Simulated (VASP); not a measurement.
# SmTa3Cl2 (P-3m1) in VASP: further runs, part 2 of 2

VASP 6.6.1. The steps go on from the part before.

### Step 5. Single point, PBE

This run uses another cell than the first one, of 22.27 Å³/atom.

Input file INCAR:

```
SYSTEM = SmTa3Cl2
  PREC = Accurate
  ENCUT = 500
  EDIFF = 1E-6
  ISMEAR = 0
  SIGMA = 0.1
  LREAL = .False.
  LASPH = .True.
  NELM = 200
  ALGO = Normal
  ISIF = 2
  LWAVE = .False.
  LCHARG = .False.
  GGA = PE
  NBANDS = 38
  GGA_COMPAT = .False.
  LMAXMIX = 6
```

Input file KPOINTS:

```
Automatic mesh
0
Gamma
  6 6 6
  0 0 0
```

Input file POSCAR:

```
SmTa3Cl2
1.0
    4.8673878524      0.0000000000      0.0000000000
   -2.4336939262      4.2152815303      0.0000000000
    0.0000000000      0.0000000000      6.5126121170
Sm Ta Cl
1 3 2
Direct
    0.0000000000      0.0000000000      0.0000000000
    0.3333333333      0.6666666667      0.5559666014
    0.6666666667      0.3333333333      0.4440333986
    0.0000000000      0.0000000000      0.5000000000
    0.3333333333      0.6666666667     -0.0675523428
    0.6666666667      0.3333333333      1.0675523428
```

Potentials or basis: VASP PAW PBE potentials, release 64 (Sm_3, Ta_pv, Cl), 4f in core.

Started as:

```bash
$ cat potpaw_PBE.64/Sm_3/POTCAR potpaw_PBE.64/Ta_pv/POTCAR potpaw_PBE.64/Cl/POTCAR > POTCAR
$ mpirun -np 1 vasp_std > vasp.out
```

OUTCAR:

```text
SYSTEM = SmTa3Cl2
   PREC = Accurate
   ENCUT = 500
   EDIFF = 1E-6
   ISMEAR = 0
   LREAL = .False.
   LASPH = .True.
   NELM = 200
   ISIF = 2
   GGA = PE

 ion  position               nearest neighbor table
   1  0.000  0.000  0.000-   5 2.84   6 2.84   6 2.84   5 2.84   6 2.84   5 2.84   4 3.26   4 3.26

   2  0.333  0.667  0.556-   5 2.45   4 2.83   4 2.83   4 2.83   3 2.90   3 2.90   3 2.90
   3  0.667  0.333  0.444-   6 2.45   4 2.83   4 2.83   4 2.83   2 2.90   2 2.90   2 2.90
   4  0.000  0.000  0.500-   2 2.83   3 2.83   3 2.83   2 2.83   3 2.83   2 2.83   1 3.26   1 3.26

   5  0.333  0.667  0.932-   2 2.45   1 2.84   1 2.84   1 2.84
   6  0.667  0.333  0.068-   3 2.45   1 2.84   1 2.84   1 2.84
[... 1192 lines left out ...]
  Total        0.0361807      0.0361807      0.0452147     -0.0000000     -0.0000000      0.0000000
  in kB        0.4338197      0.4338197      0.5421419     -0.0000000     -0.0000000      0.0000000
  external PRESSURE =       0.4699271 kB  Pullay stress =       0.0000000 kB

 VOLUME and BASIS-vectors are now :
 -----------------------------------------------------------------------------
  energy-cutoff  :      500.00
  volume of cell :      133.62
      direct lattice vectors                 reciprocal lattice vectors
     4.867387852  0.000000000  0.000000000     0.205449007  0.118616039  0.000000000
    -2.433693926  4.215281530  0.000000000     0.000000000  0.237232079  0.000000000
     0.000000000  0.000000000  6.512612117     0.000000000  0.000000000  0.153548220

 POSITION                                       TOTAL-FORCE (eV/Angst)
 -----------------------------------------------------------------------------------
      0.00000      0.00000      0.00000        -0.000000      0.000000      0.000000
     -0.00000      2.81019      3.62079         0.000000      0.000000     -0.008776
      2.43369      1.40509      2.89182         0.000000      0.000000      0.008776
      0.00000      0.00000      3.25631        -0.000000      0.000000      0.000000
     -0.00000      2.81019      6.07267        -0.000000     -0.000000      0.011214
      2.43369      1.40509      0.43994        -0.000000      0.000000     -0.011214
 -----------------------------------------------------------------------------------
    total drift:                                0.000000      0.000000      0.000000

  FREE ENERGIE OF THE ION-ELECTRON SYSTEM (eV)
  ---------------------------------------------------
  free  energy   TOTEN  =       -45.1109245350 eV

  energy  without entropy=      -45.0795155686  energy(sigma->0) =      -45.09522005
```

stdout:

```text
POSCAR found type information on POSCAR SmTaCl
 POSCAR found :  3 types and       6 ions
 scaLAPACK will be used
 LDA part: xc-table for (Slater+PW92), standard interpolation
 POSCAR, INCAR and KPOINTS ok, starting setup
 FFT: planning ... GRIDC
 FFT: planning ... GRID_SOFT
 FFT: planning ... GRID
 WAVECAR not read
 entering main loop
```

It took 62 s on 1 thread of Intel Xeon 6975P-C (Granite Rapids), shared host; peak memory 0.32 GiB.

What came out:

```
Free energy            : -45.1109 eV
Pressure               : 0.0 GPa
Largest force          : 0.011 eV/Å
Band gap on the k mesh : zero (bands 29 and 30 overlap by 0.98 eV)
```

Forces on the atoms (eV/Å):
```
Sm   0.000  0.000  0.000
Ta   0.000  0.000 -0.009
Ta   0.000  0.000  0.009
Ta   0.000  0.000  0.000
Cl   0.000  0.000  0.011
Cl   0.000  0.000 -0.011
```

Caveat: spin-orbit coupling is left out, which moves the levels of the heavy elements; the 4f electrons are frozen in the core, so they carry no moment and show no levels; the run has no spin polarisation. Spin polarisation is off, so any magnetic state and its effect on volume and gap are missing.

### Step 6. Single point, PBE

Input file INCAR:

```
ALGO = Normal
EDIFF = 1E-6
ENCUT = 500
GGA = PE
GGA_COMPAT = False
ISIF = 2
ISMEAR = 0
LASPH = True
LCHARG = False
LMAXMIX = 6
LREAL = False
LWAVE = False
NBANDS = 38
NELM = 200
PREC = Accurate
SIGMA = 0.1
```

Input file KPOINTS:

```
k-points
0
Gamma
  6 6 2
```

Input file POSCAR:

```
SmTa3Cl2
1.0
    4.6130579282      0.0000000000      0.0000000000
   -2.3065289641      3.9950253549      0.0000000000
    0.0000000000      0.0000000000      7.8379140724
Sm Ta Cl
1 3 2
Direct
    0.0000000000      0.0000000000      0.0000000000
    0.3333333333      0.6666666667      0.5846793012
    0.6666666667      0.3333333333      0.4153206988
    0.0000000000      0.0000000000      0.5000000000
    0.3333333333      0.6666666667      0.1009140410
    0.6666666667      0.3333333333      0.8990859590
```

Potentials or basis: VASP PAW PBE potentials, release 64 (Sm_3, Ta_pv, Cl), 4f in core.

Started as:

```bash
$ cat potpaw_PBE.64/Sm_3/POTCAR potpaw_PBE.64/Ta_pv/POTCAR potpaw_PBE.64/Cl/POTCAR > POTCAR
$ mpirun -np 1 vasp_std > vasp.out
```

It took 88 s on 1 thread of Intel Xeon 6975P-C (Granite Rapids), shared host; peak memory 0.29 GiB.

It converged, with:

* Free energy: -43.1717 eV
* Pressure: -0.1 GPa
* Largest force: 0.047 eV/Å
* Band gap on the k mesh: zero (bands 29 and 30 overlap by 0.64 eV)

Forces in eV/Å, atoms in the order of the input:
```
Sm   0.000  0.000  0.000
Ta   0.000  0.000  0.047
Ta   0.000  0.000 -0.047
Ta   0.000  0.000  0.000
Cl   0.000  0.000 -0.028
Cl   0.000  0.000  0.028
```

Stress tensor (GPa, compression positive):
```
-0.16  0.00  0.00
 0.00 -0.16  0.00
 0.00  0.00 -0.06
```

Levels at points of the mesh, in eV from the Fermi level:
| k point | band 25 | band 26 | band 27 | band 28 | band 29 | band 30 | band 31 | band 32 | band 33 | band 34 |
| --- | --- | --- | --- | --- | --- | --- | --- | --- | --- | --- |
| (0.00, 0.00, 0.00) | -0.86 | -0.84 | -0.77 | -0.77 | -0.06 | -0.06 | 0.83 | 1.16 | 1.16 | 1.46 |
| (0.50, 0.00, 0.00) | -1.51 | -1.37 | -0.64 | -0.62 | -0.56 | -0.48 | 0.43 | 1.09 | 1.51 | 1.69 |
| (0.00, 0.00, 0.50) | -1.28 | -0.82 | -0.82 | -0.22 | 0.04 | 0.04 | 0.29 | 0.60 | 0.60 | 1.84 |
| (0.50, 0.00, 0.50) | -1.37 | -1.24 | -0.66 | -0.45 | -0.41 | -0.26 | 0.40 | 0.95 | 1.08 | 1.18 |

Caveat: the k points lie up to 0.40 Å⁻¹ apart, too coarse for converged energies and pressures of a metal; spin-orbit coupling is left out, which moves the levels of the heavy elements; the 4f electrons are frozen in the core, so they carry no moment and show no levels; the run has no spin polarisation.

### Step 7. Single point, PBE

This run uses another cell than the first one, of 22.27 Å³/atom.

Input file INCAR:

```
SYSTEM = SmTa3Cl2
PREC = Accurate
ENCUT = 500
EDIFF = 1E-6
ISMEAR = 0
SIGMA = 0.2
LREAL = .FALSE.
LASPH = .TRUE.
NELM = 200
ALGO = Normal
ISIF = 2
LWAVE = .FALSE.
LCHARG = .FALSE.
GGA = PE
NBANDS = 38
GGA_COMPAT = .FALSE.
LMAXMIX = 6
```

Input file KPOINTS:

```
regular mesh
0
G
  6 6 4
  0 0 0
```

Input file POSCAR:

```
SmTa3Cl2
1.0
    4.8675969547      0.0000000000      0.0000000000
   -2.4337984773      4.2154626181      0.0000000000
    0.0000000000      0.0000000000      6.5126184863
Sm Ta Cl
1 3 2
Direct
    0.0000000000      0.0000000000      0.0000000000
    0.3333333333      0.6666666667      0.5559309575
    0.6666666667      0.3333333333      0.4440690425
    0.0000000000      0.0000000000      0.5000000000
    0.3333333333      0.6666666667      0.9324365588
    0.6666666667      0.3333333333      0.0675634412
```

Started as:

```bash
$ cat potpaw_PBE.64/Sm_3/POTCAR potpaw_PBE.64/Ta_pv/POTCAR potpaw_PBE.64/Cl/POTCAR > POTCAR
$ mpirun -np 1 vasp_std > vasp.out
```

Wall time 1.9 min (1 thread of Intel Xeon 6975P-C (Granite Rapids), shared host); peak memory 0.29 GiB.

The run converged. Its results:

```yaml
Free_energy: -45.1549 eV
Pressure: 0.1 GPa
Largest_force: 0.049 eV/Å
Band_gap_on_the_k_mesh: zero (bands 29 and 30 overlap by 0.96 eV)
```

Forces in eV/Å, atoms in the order of the input:
```
Sm   0.000  0.000  0.000
Ta   0.000  0.000  0.049
Ta   0.000  0.000 -0.049
Ta   0.000  0.000  0.000
Cl   0.000  0.000  0.003
Cl   0.000  0.000 -0.003
```

Stress tensor (GPa, compression positive):
```
0.08 0.00 0.00
0.00 0.08 0.00
0.00 0.00 0.18
```

Levels at points of the mesh, in eV from the Fermi level:
| k point | band 27 | band 28 | band 29 | band 30 | band 31 | band 32 |
| --- | --- | --- | --- | --- | --- | --- |
| (0.00, 0.00, 0.00) | -0.89 | -0.36 | 0.14 | 0.14 | 1.21 | 1.21 |
| (0.50, 0.00, 0.00) | -0.75 | -0.73 | -0.61 | -0.56 | 1.68 | 2.04 |
| (0.00, 0.00, 0.50) | -0.91 | 0.41 | 0.41 | 0.53 | 0.53 | 0.61 |
| (0.50, 0.00, 0.50) | -1.03 | -0.66 | -0.60 | 0.56 | 0.70 | 1.71 |

Caveat: spin-orbit coupling is left out, which moves the levels of the heavy elements; the 4f electrons are frozen in the core, so they carry no moment and show no levels; the run has no spin polarisation. With open d or f shells a metallic result of PBE can be an artefact of self-interaction; +U or a hybrid may open a gap.

### Step 8. Summary

| cell | k mesh | smearing | gap on the mesh (eV) | pressure (GPa) | largest force (eV/Å) |
| --- | --- | --- | --- | --- | --- |
| a = 4.613, b = 4.613, c = 7.838 Å, angles 90.0, 90.0, 120.0°, 6 atoms, atomic positions A | 4 × 4 × 2 | gaussian 0.2 eV | none | -0.3 | 0.03 |
| a = 5.434, b = 5.434, c = 5.104 Å, angles 90.0, 90.0, 120.0°, 6 atoms, atomic positions B | 4 × 4 × 3 | gaussian 0.2 eV | none | 0.2 | 0.03 |
| a = 4.868, b = 4.868, c = 6.513 Å, angles 90.0, 90.0, 120.0°, 6 atoms, atomic positions C | 6 × 6 × 6 | gaussian 0.1 eV | none | 0.0 | 0.01 |
| a = 4.867, b = 4.867, c = 6.513 Å, angles 90.0, 90.0, 120.0°, 6 atoms, atomic positions C | 6 × 6 × 6 | gaussian 0.1 eV | none | 0.0 | 0.01 |
| a = 4.613, b = 4.613, c = 7.838 Å, angles 90.0, 90.0, 120.0°, 6 atoms, atomic positions A | 6 × 6 × 2 | gaussian 0.1 eV | none | -0.1 | 0.05 |
| a = 4.868, b = 4.868, c = 6.513 Å, angles 90.0, 90.0, 120.0°, 6 atoms, atomic positions C | 6 × 6 × 4 | gaussian 0.2 eV | none | 0.1 | 0.05 |

Alike in all rows: task single point; level PBE; potentials or basis VASP PAW PBE potentials, release 64 (Sm_3, Ta_pv, Cl), 4f in core; no spin polarisation; cutoff (eV) 500.

Caveats: some runs use coarse meshes; spin-orbit coupling is left out, which moves the levels of the heavy elements; the 4f electrons are frozen in the core, so they carry no moment and show no levels; the run has no spin polarisation.

Absolute energies hang on the potentials; compare differences alone.
